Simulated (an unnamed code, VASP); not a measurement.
## Pb: VASP beside the unnamed code

INCAR

```
SYSTEM = Pb
PREC     = Accurate       ! precision mode
ENCUT    = 600            ! plane-wave cutoff, eV
EDIFF    = 1E-6           ! SCF threshold, eV
ISMEAR   = -1             ! smearing method
SIGMA    = 0.05           ! smearing width, eV
LREAL    = .False.        ! projectors in reciprocal space
LASPH    = .True.         ! aspherical terms in the spheres
NELM     = 100            ! most SCF steps
ALGO     = Normal         ! electronic algorithm
ISIF     = 3              ! what is computed and relaxed
LWAVE    = .False.        ! write WAVECAR
LCHARG   = .False.        ! write CHGCAR
GGA      = PE             ! functional
IBRION   = 2              ! ionic algorithm
NSW      = 60             ! ionic steps
EDIFFG   = -0.005         ! ionic threshold
```

KPOINTS

```
regular mesh
0
Gamma
  14 14 14
  0 0 0
```

File POSCAR:

```
Pb
1.0
    0.0000000000      2.5175827160      2.5175827160
    2.5175827160      0.0000000000      2.5175827160
    2.5175827160      2.5175827160      0.0000000000
Pb
1
Direct
    0.0000000000      0.0000000000      0.0000000000
```

Input for the unnamed code:

```yaml
crystal:
  lattice:
    - [0.0, 2.517582716, 2.517582716]
    - [2.517582716, 0.0, 2.517582716]
    - [2.517582716, 2.517582716, 0.0]
  atoms:
    - { symbol: Pb, position: [0.0, 0.0, 0.0] }
kpoints:
  mp_grid: { grid: [14, 14, 14] }
scf:
  occupations: { method: fermi_dirac, width: 0.05 }
hamiltonian:
  xc: pbe
  pseudopotentials: { kind: paw }
output:
  forces: true
  stress: true
relax:
  f_tol: 0.005
  max_steps: 40
  cell: {}
```

Alike in both runs: task relaxation of cell and atoms; functional PBE; k mesh 14 × 14 × 14; occupations fermi-dirac, width 0.05 eV; no spin polarisation.

|  | VASP | unnamed code |
| --- | --- | --- |
| version | VASP 6.6.1 | unnamed code |
| potentials or method | VASP PAW PBE potentials, release 64 (Pb_d) | PAW with the unnamed code's default frozen-core files, scalar-relativistic |
| plane-wave cutoff (eV) | 600 | 420 |
| valence electrons in the cell | 14 | 14 |

The unnamed code gave:

| Item | Value |
| --- | --- |
| relaxed volume (Å³/atom) | 32.02 |
| relaxed length of the cell vector where the two differ most in proportion (Å) | 3.564 |

**Question.** Which values does VASP return?

**Answer.** Relaxed volume (Å³/atom): 32.00; relaxed length of the cell vector where the two differ most in proportion (Å): 3.564.

Spin-orbit coupling is off throughout.

Cost of the runs:

|  | VASP | unnamed code |
| --- | --- | --- |
| wall time | not given | 4.1 s |
| run on | 1 core | 1 thread |
| processor | Intel Xeon Platinum 8488C (Sapphire Rapids) | Arm Neoverse V2 |
| launch command | `mpirun -np 1 vasp_std > vasp.out` | `dft run input.yaml --threads 1 --pin off --max-ram 3584MiB --backend cpu --events-out ev --progress --plain --runs-dir out` |

Each time is that of a single run on a shared host, so it is rough. The unnamed code's time covers its whole relaxation, of 3 steps. The unnamed code was a development build. These times show the scale of the cost.
